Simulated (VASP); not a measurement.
Set up this calculation in VASP 6.6.1, as the native input.

* Task: single point
* Functional: PBE
* Dispersion: D3(BJ)
* Potentials or basis: VASP PAW PBE potentials, release 64 (Li_sv, O, H)
* Cutoff: 520 eV
* k mesh: 3 × 3 × 1
* Occupations: gaussian, width 0.1 eV
* Spin: no spin polarisation
* Dipole correction: yes
* Further INCAR settings: LREAL = Auto; ALGO = Normal; EDIFF = 1e-07; NBANDS = 43

The structure of Li16H2O lies in POSCAR:

```
Li16H2O
1.0
    6.6501031496      0.0000000000      0.0000000000
    0.0000000000      6.6501031496      0.0000000000
    0.0000000000      0.0000000000     24.2710773622
Li O H
16 1 2
Direct
    0.2500000000      0.7500000000      0.3296104199
    0.2500000000      0.2500000000      0.3296104199
    0.7500000000      0.7500000000      0.3296104199
    0.7500000000      0.2500000000      0.3296104199
    0.5000000000      0.5000000000      0.3981086477
    0.5000000000      0.0000000000      0.3981086477
    0.0000000000      0.5000000000      0.3981086477
    0.0000000000      0.0000000000      0.3981086477
    0.7479400682      0.2502652755      0.4687241132
    0.7622383435      0.7498735558      0.4712902374
    0.2488383561      0.2495682151      0.4665656324
    0.2359794018      0.7500915182      0.4703994459
    0.0094282883      0.0122678357      0.5528588326
    0.0098390039      0.4886022801      0.5529806296
    0.4933506510     -0.0025596587      0.5420621740
    0.4923750745      0.5019401537      0.5417979445
    0.9298474097      0.2501633747      0.6000687866
    0.9467926874      0.2498542995      0.6402654135
    0.7800203198      0.2500202032      0.5926429762
```

The input as run:

INCAR

```
SYSTEM = Li16H2O
ALGO     = Normal         ! electronic algorithm
DIPOL    = 0.5 0.5 0.464
EDIFF    = 1E-7           ! SCF threshold, eV
ENCUT    = 520            ! plane-wave cutoff, eV
GGA      = PE             ! functional
IDIPOL   = 3            
ISIF     = 2              ! what is computed and relaxed
ISMEAR   = 0              ! smearing method
IVDW     = 12             ! dispersion correction
LASPH    = .True.         ! aspherical terms in the spheres
LCHARG   = .False.        ! write CHGCAR
LDIPOL   = .True.       
LREAL    = Auto         
LWAVE    = .False.        ! write WAVECAR
NBANDS   = 43             ! bands
NELM     = 100            ! most SCF steps
PREC     = Accurate       ! precision mode
SIGMA    = 0.1            ! smearing width, eV
```

KPOINTS

```
k-points
0
Gamma
  3 3 1
  0 0 0
```

Potentials or basis: VASP PAW PBE potentials, release 64 (Li_sv, O, H).

Launch:

```console
$ cat potpaw_PBE.64/Li_sv/POTCAR potpaw_PBE.64/O/POTCAR potpaw_PBE.64/H/POTCAR > POTCAR
$ mpirun -np 1 vasp_std > vasp.out
```

It gave:

```
Largest force              : 0.196 eV/Å
Band gap on the k mesh     : zero (bands 28 and 29 overlap by 0.11 eV)
Dispersion energy per atom : -0.109 eV
```

It took 19 min on 1 thread of Intel Xeon 8259CL (shared host), peak memory 0.95 GiB.
